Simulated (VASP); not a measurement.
A run of VASP 6.6.1 is set up as follows.

Contents of POSCAR:

```
N
1.0
   -1.2020484604      1.2020484604      1.2020484604
    1.2020484604     -1.2020484604      1.2020484604
    1.2020484604      1.2020484604     -1.2020484604
N
1
Direct
    0.0000000000      0.0000000000      0.0000000000
```

The input INCAR.step1:

```
SYSTEM = N
ALGO = Normal ; EDIFF = 1E-5
ENCUT = 660 ; GGA = PE
GGA_COMPAT = .FALSE. ; ISMEAR = -1
LASPH = .TRUE. ; LCHARG = .FALSE.
LREAL = .FALSE. ; LWAVE = .TRUE.
NBANDS = 8 ; NELM = 120
PREC = Accurate ; SIGMA = 0.05
```

INCAR.step2

```
SYSTEM = N
ALGO = Normal ; EDIFF = 1E-6
ENCUT = 660 ; GGA_COMPAT = .FALSE.
ISIF = 2 ; ISMEAR = -1
ISTART = 1 ; LASPH = .TRUE.
LCHARG = .FALSE. ; LMIXTAU = .TRUE.
LREAL = .FALSE. ; LWAVE = .FALSE.
METAGGA = R2SCAN ; NBANDS = 8
NELM = 120 ; PREC = Accurate
SIGMA = 0.05
```

Contents of KPOINTS:

```
k-points
0
G
  16 16 16
  0 0 0
```

Potentials or basis: VASP PAW PBE potentials, release 64 (N).

Command:

```console
$ cat potpaw_PBE.64/N/POTCAR > POTCAR
$ cp INCAR.step1 INCAR
$ mpirun -np 1 vasp_std > vasp.out
$ cp INCAR.step2 INCAR
$ mpirun -np 1 vasp_std > vasp.out
```

(1) Predict the pressure.

Results:

(1) 6.0 GPa.

Caveat: the PAW data sets were made with another functional, which shifts forces and pressure a little.

The r2SCAN single point behind this took 54 s of wall time on one MPI rank of Intel Xeon 8259CL. The host was shared, so the time is rough.
